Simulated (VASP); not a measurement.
# TiNb in VASP: a series of runs

Runs on TiNb. Level: PBE. Tasks: single point.

Program: VASP 6.6.1. These are calculated values, not measurements. Logs are shortened: lines on timing, memory, paths and dates and some standing lists are left out, and cuts for length are marked.

## Step 1: The cell of the first run

The cell holds a sheet with vacuum, 2 atoms: a = 3.573 Å, b = 3.573 Å, c = 23.800 Å, α = 90.00°, β = 90.00°, γ = 90.00°.

The cell was generated, and may not be a known phase.

## Step 2: Single point, PBE

INCAR reads:

```
SYSTEM = TiNb
PREC = Accurate ; ENCUT = 400
EDIFF = 1E-6 ; ISMEAR = 0
SIGMA = 0.1 ; LREAL = .False.
LASPH = .True. ; NELM = 120
ALGO = Normal ; ISIF = 2
LWAVE = .False. ; LCHARG = .False.
LDIPOL = .True. ; IDIPOL = 3
DIPOL = 0.5 0.5 0.294 ; GGA = PE
NBANDS = 20 ; GGA_COMPAT = .False.
NELMDL = -8
```

KPOINTS reads:

```
regular mesh
0
Gamma
  6 6 1
  0 0 0
```

POSCAR reads:

```
TiNb
1.0
    3.5726833880      0.0000000000      0.0000000000
    0.0000000000      3.5726833880      0.0000000000
    0.0000000000      0.0000000000     23.8000000000
Ti Nb
1 1
Direct
    0.5000000000      0.5000000000      0.2941176471
    0.0000000000      0.0000000000      0.2941176471
```

Potentials or basis: VASP PAW PBE potentials, release 64 (Ti_sv, Nb_sv).

On the command line:

```sh
$ cat potpaw_PBE.64/Ti_sv/POTCAR potpaw_PBE.64/Nb_sv/POTCAR > POTCAR
$ mpirun -np 1 vasp_std > vasp.out
```

OUTCAR:

```text
SYSTEM = TiNb
   PREC = Accurate
   ENCUT = 400
   EDIFF = 1E-6
   ISMEAR = 0
   LREAL = .False.
   LASPH = .True.
   NELM = 120
   ISIF = 2
   GGA = PE
   NELMDL = -8

 ion  position               nearest neighbor table
   1  0.500  0.500  0.294-   2 2.53   2 2.53   2 2.53   2 2.53
   2  0.000  0.000  0.294-   1 2.53   1 2.53   1 2.53   1 2.53

  LATTYP: Found a simple tetragonal cell.
 ALAT       =     3.5726833880
 C/A-ratio  =     6.6616594350

  Lattice vectors:

 A1 = (   3.5726833880,   0.0000000000,   0.0000000000)
 A2 = (   0.0000000000,   3.5726833880,   0.0000000000)
 A3 = (   0.0000000000,   0.0000000000,  23.8000000000)

Analysis of symmetry for initial positions (statically):
=====================================================================
 Subroutine PRICEL returns:
 Original cell was already a primitive cell.

 Routine SETGRP: Setting up the symmetry group for a
 simple tetragonal supercell.

 Subroutine GETGRP returns: Found 16 space group operations
 (whereof  8 operations were pure point group operations)
 out of a pool of 16 trial point group operations.

The static configuration has the point symmetry C_4v.
 The point group associated with its full space group is D_4h.

Analysis of symmetry for dynamics (positions and initial velocities):
=====================================================================
 Subroutine PRICEL returns:
 Original cell was already a primitive cell.

 Routine SETGRP: Setting up the symmetry group for a
 simple tetragonal supercell.

 Subroutine GETGRP returns: Found 16 space group operations
 (whereof  8 operations were pure point group operations)
 out of a pool of 16 trial point group operations.

The dynamic configuration has the point symmetry C_4v.
 The point group associated with its full space group is D_4h.

 Subroutine INISYM returns: Found 16 space group operations
 (whereof  8 operations are pure point group operations),
 and found     1 'primitive' translations

----------------------------------------------------------------------------------------

                                     Primitive cell

  volume of cell :     303.7848

  direct lattice vectors                    reciprocal lattice vectors
     3.572683388  0.000000000  0.000000000     0.279901657  0.000000000  0.000000000
     0.000000000  3.572683388  0.000000000     0.000000000  0.279901657  0.000000000
     0.000000000  0.000000000 23.800000000     0.000000000  0.000000000  0.042016807

  length of vectors
     3.572683388  3.572683388 23.800000000     0.279901657  0.279901657  0.042016807

  position of ions in fractional coordinates (direct lattice)
     0.500000000  0.500000000  0.294117647
     0.000000000  0.000000000  0.294117647

  ion indices of the primitive-cell ions
   primitive index   ion index
                 1           1
                 2           2

----------------------------------------------------------------------------------------

 KPOINTS: regular mesh

Automatic generation of k-mesh.
 Grid dimensions read from file:
 generate k-points for:    6    6    1

 Generating k-lattice:

  Cartesian coordinates                     Fractional coordinates (reciprocal lattice)
     0.046650276  0.000000000  0.000000000     0.166666667  0.000000000  0.000000000
     0.000000000  0.046650276  0.000000000     0.000000000  0.166666667  0.000000000
     0.000000000  0.000000000  0.042016807     0.000000000  0.000000000  1.000000000

  Length of vectors
     0.046650276  0.046650276  0.042016807

  Shift w.r.t. Gamma in fractional coordinates (k-lattice)
     0.000000000  0.000000000  0.000000000

 Subroutine IBZKPT returns following result:
 ===========================================

 Found     10 irreducible k-points:

 Following reciprocal coordinates:
            Coordinates               Weight
  0.000000  0.000000  0.000000      1.000000
  0.166667  0.000000  0.000000      4.000000
  0.333333  0.000000  0.000000      4.000000
  0.500000  0.000000  0.000000      2.000000
  0.166667  0.166667  0.000000      4.000000
  0.333333  0.166667  0.000000      8.000000
  0.500000  0.166667  0.000000      4.000000
  0.333333  0.333333  0.000000      4.000000
  0.500000  0.333333  0.000000      4.000000
  0.500000  0.500000  0.000000      1.000000
   k-points           NKPTS =     10   k-points in BZ     NKDIM =     10   number of bands    NBANDS=     20
   number of dos      NEDOS =    301   number of ions     NIONS =      2
   total plane-waves  NPLWV =  92160
   dimension x,y,z NGX =    24 NGY =   24 NGZ =  160
   dimension x,y,z NGXF=    48 NGYF=   48 NGZF=  320
   ions per type =               1   1
   NGX,Y,Z   is equivalent  to a cutoff of  11.17, 11.17, 11.18 a.u.
   NGXF,Y,Z  is equivalent  to a cutoff of  22.34, 22.34, 22.35 a.u.
 SYSTEM =  TiNb
   PREC   = accura    normal or accurate (medium, high low for compatibility)
   ISTART =      0    job   : 0-new  1-cont  2-samecut
   ICHARG =      2    charge: 1-file 2-atom 10-const
   ISPIN  =      1    spin polarized calculation?
   LNONCOLLINEAR =      F non collinear calculations
   LSORBIT =      F    spin-orbit coupling
   LASPH  =      T    aspherical Exc in radial PAW
   ENCUT  =  400.0 eV  29.40 Ry    5.42 a.u.   5.83  5.83 38.81*2*pi/ulx,y,z
   NELM   =    120;   NELMIN=  2; NELMDL= -8     # of ELM steps
   EDIFF  = 0.1E-05   stopping-criterion for ELM
   LREAL  =      F    real-space projection
   EDIFFG = 0.1E-04   stopping-criterion for IOM
   NSW    =      0    number of steps for IOM
   IBRION =     -1    ionic relax: 0-MD 1-quasi-New 2-CG
   NFREE  =      0    steps in history (QN), initial steepest desc. (CG)
   ISIF   =      2    stress and relaxation
   ISYM   =      2    0-nonsym 1-usesym 2-fastsym
   POTIM  = 0.5000    time-step for ionic-motion
   TEBEG  =    0.0;   TEEND  =   0.0 temperature during run
   PSTRESS=    0.0 pullay stress
   NELECT =      25.0000    total number of electrons
   NUPDOWN=      -1.0000    fix difference up-down
   EMIN   =  10.00;   EMAX   =-10.00  energy-range for DOS
   EFERMI =   0.00;   METHOD = LEGACY
   ISMEAR =     0;   SIGMA  =   0.10  broadening in eV -4-tet -1-fermi 0-gaus
   EFERMI_NEDOS =   21; number of points for ismear=-14 and -15
   IALGO  =     38    algorithm
   IMIX   =      4    mixing-type and parameters
     AMIX     =   0.40;   BMIX     =  1.00
     AMIX_MAG =   1.60;   BMIX_MAG =  1.00
  volume/ion in A,a.u.               =     151.89      1025.02
  Fermi-wavevector in a.u.,A,eV,Ry     =   0.712087  1.345649  6.899070  0.507067
  Thomas-Fermi vector in A             =   1.799369
   LORBIT       =      0    0 simple, 1 ext, 2 COOP (PROOUT), +10 PAW based schemes
   GGA     = PE    functional components
   LHFCALC =     F    Hartree Fock is set to
   AEXX    =    0.0000 exact exchange contribution
   IVDW    =     0    specifies the selected vdW correction
   LEPSILON=     F    determine dielectric tensor
   LRPA    =     F    only Hartree local field effects (RPA)
 non-spin polarized calculation
 Gauss-broadening in eV      SIGMA  =   0.10
  energy-cutoff  :      400.00
  volume of cell :      303.78
 maximum number of plane-waves:      5600
 NGX is ok and might be reduce to    24

 dipolmoment           0.000000      0.000000     -0.000037 electrons x Angstroem

 number of electron      24.9999999 magnetization

 dipolmoment           0.000000      0.000000      0.000001 electrons x Angstroem

 Free energy of the ion-electron system (eV)
  ---------------------------------------------------
  ext. energy  EPLUGINS =         0.00000000
  ---------------------------------------------------
  free energy    TOTEN  =       -13.60447839 eV

  energy without entropy =      -13.59344866  energy(sigma->0) =      -13.59896353

 E-fermi :  -2.8462     XC(G=0):  -2.1846

 val. band max:       -2.8535194008   @ k =   0.1667   0.1667   0.0000
 cond. band min:      -2.7166679887   @ k =   0.3333   0.0000   0.0000
 fundamental gap:      0.1368514121
 Fermi energy:        -2.8461531118

 k-point     1 :       0.0000    0.0000    0.0000
  band No.  band energies     occupation
      1     -59.3056      2.00000
      2     -57.1931      2.00000
      3     -35.7310      2.00000
      4     -35.7310      2.00000
      5     -35.7068      2.00000
      6     -33.4468      2.00000
[... 12 lines left out ...]
     19       1.3888      0.00000
     20       1.6847      0.00000

 k-point     2 :       0.1667    0.0000    0.0000
  band No.  band energies     occupation
      1     -59.2978      2.00000
      2     -57.2015      2.00000
      3     -35.7015      2.00000
      4     -35.6954      2.00000
      5     -35.6883      2.00000
      6     -33.4501      2.00000
[... 12 lines left out ...]
     19       1.6883      0.00000
     20       1.9467      0.00000

 k-point     3 :       0.3333    0.0000    0.0000
  band No.  band energies     occupation
      1     -59.2816      2.00000
      2     -57.2185      2.00000
      3     -35.6908      2.00000
      4     -35.6167      2.00000
      5     -35.5968      2.00000
      6     -33.4567      2.00000
[... 12 lines left out ...]
     19       0.6185      0.00000
     20       1.2985      0.00000

 k-point     4 :       0.5000    0.0000    0.0000
  band No.  band energies     occupation
      1     -59.2733      2.00000
      2     -57.2272      2.00000
      3     -35.6855      2.00000
      4     -35.5727      2.00000
      5     -35.5475      2.00000
      6     -33.4600      2.00000
[... 107 lines left out ...]
 k-point     9 :       0.5000    0.3333    0.0000
  band No.  band energies     occupation
      1     -59.2691      2.00000
      2     -57.2197      2.00000
      3     -35.8228      2.00000
      4     -35.8191      2.00000
      5     -35.6816      2.00000
      6     -33.4512      2.00000
[... 12 lines left out ...]
     19       0.7586      0.00000
     20       1.1512      0.00000

 k-point    10 :       0.5000    0.5000    0.0000
  band No.  band energies     occupation
      1     -59.2679      2.00000
      2     -57.2172      2.00000
      3     -35.8972      2.00000
      4     -35.8972      2.00000
      5     -35.6803      2.00000
      6     -33.4482      2.00000
[... 12 lines left out ...]
     19       1.2140      0.00000
     20       1.2140      0.00000

------------------------ aborting loop because EDIFF is reached ----------------------------------------

 vacuum level on the upper side and lower side of the slab       (xc-potential included)        -0.007        -0.007

  FORCE on cell =-STRESS in cart. coord.  units (eV):
  Direction    XX          YY          ZZ          XY          YZ          ZX
  --------------------------------------------------------------------------------------
  -------------------------------------------------------------------------------------
  Total       -0.2389555     -0.2389555     -0.1873901      0.0000000     -0.0000000      0.0000000
  in kB       -1.2602643     -1.2602643     -0.9883055      0.0000000     -0.0000000      0.0000000
  external PRESSURE =      -1.1696113 kB  Pullay stress =       0.0000000 kB

 VOLUME and BASIS-vectors are now :
 -----------------------------------------------------------------------------
  energy-cutoff  :      400.00
  volume of cell :      303.78
      direct lattice vectors                 reciprocal lattice vectors
     3.572683388  0.000000000  0.000000000     0.279901657  0.000000000  0.000000000
     0.000000000  3.572683388  0.000000000     0.000000000  0.279901657  0.000000000
     0.000000000  0.000000000 23.800000000     0.000000000  0.000000000  0.042016807

 POSITION                                       TOTAL-FORCE (eV/Angst)
 -----------------------------------------------------------------------------------
      1.78634      1.78634      7.00000         0.000000     -0.000000     -0.000000
      0.00000      0.00000      7.00000        -0.000000      0.000000      0.000000
 -----------------------------------------------------------------------------------
    total drift:                                0.000000     -0.000000      0.000073

  FREE ENERGIE OF THE ION-ELECTRON SYSTEM (eV)
  ---------------------------------------------------
  free  energy   TOTEN  =       -13.6044783895 eV

  energy  without entropy=      -13.5934486636  energy(sigma->0) =      -13.59896353

 vacuum level on the upper side and lower side of the slab         1.759         1.759
```

It took 43 s on 1 thread of Intel Xeon (Emerald Rapids), shared host; peak memory 0.3 GiB.

What came out:

* Free energy: -13.6045 eV
* Band gap on the k mesh: zero (an odd number of electrons rules out a gap without spin polarisation)

## Step 3: Single point, PBE

INCAR reads:

```
SYSTEM = TiNb
PREC = Accurate ; ENCUT = 400
EDIFF = 1E-6 ; ISMEAR = 0
SIGMA = 0.1 ; LREAL = .FALSE.
LASPH = .TRUE. ; NELM = 120
ALGO = Normal ; ISIF = 2
LWAVE = .FALSE. ; LCHARG = .TRUE.
LDIPOL = .TRUE. ; IDIPOL = 3
DIPOL = 0.5 0.5 0.294 ; GGA = PE
LELF = .TRUE. ; LVHAR = .TRUE.
LVACPOTAV = .TRUE. ; NBANDS = 20
GGA_COMPAT = .FALSE. ; NELMDL = -8
```

KPOINTS reads:

```
Automatic mesh
0
G
  16 16 1
  0 0 0
```

POSCAR is that of step 2.

Potentials or basis: VASP PAW PBE potentials, release 64 (Ti_sv, Nb_sv).

On the command line:

```sh
$ cat potpaw_PBE.64/Ti_sv/POTCAR potpaw_PBE.64/Nb_sv/POTCAR > POTCAR
$ mpirun -np 1 vasp_std > vasp.out
```

Wall time 4.8 min (1 thread of Intel Xeon 8481C, shared host); peak memory 0.41 GiB.

It converged, with:

| Item | Value |
| --- | --- |
| Free energy | -13.5762 eV |
| Band gap on the k mesh | zero (an odd number of electrons rules out a gap without spin polarisation) |

Levels at points of the mesh, in eV from the Fermi level:
| k point | band 9 | band 10 | band 11 | band 12 | band 13 | band 14 | band 15 | band 16 |
| --- | --- | --- | --- | --- | --- | --- | --- | --- |
| (0.00, 0.00, 0.00) | -3.95 | -3.40 | -2.05 | -0.79 | -0.06 | -0.06 | 0.44 | 2.98 |
| (0.50, 0.00, 0.00) | -1.54 | -0.70 | -0.66 | 0.16 | 0.81 | 0.88 | 1.27 | 1.40 |
| (0.50, 0.50, 0.00) | -1.69 | -1.69 | -1.65 | -0.83 | 1.57 | 1.72 | 2.34 | 2.64 |

The gap in the log of VASP goes by the Fermi energy; the results here count the filled bands.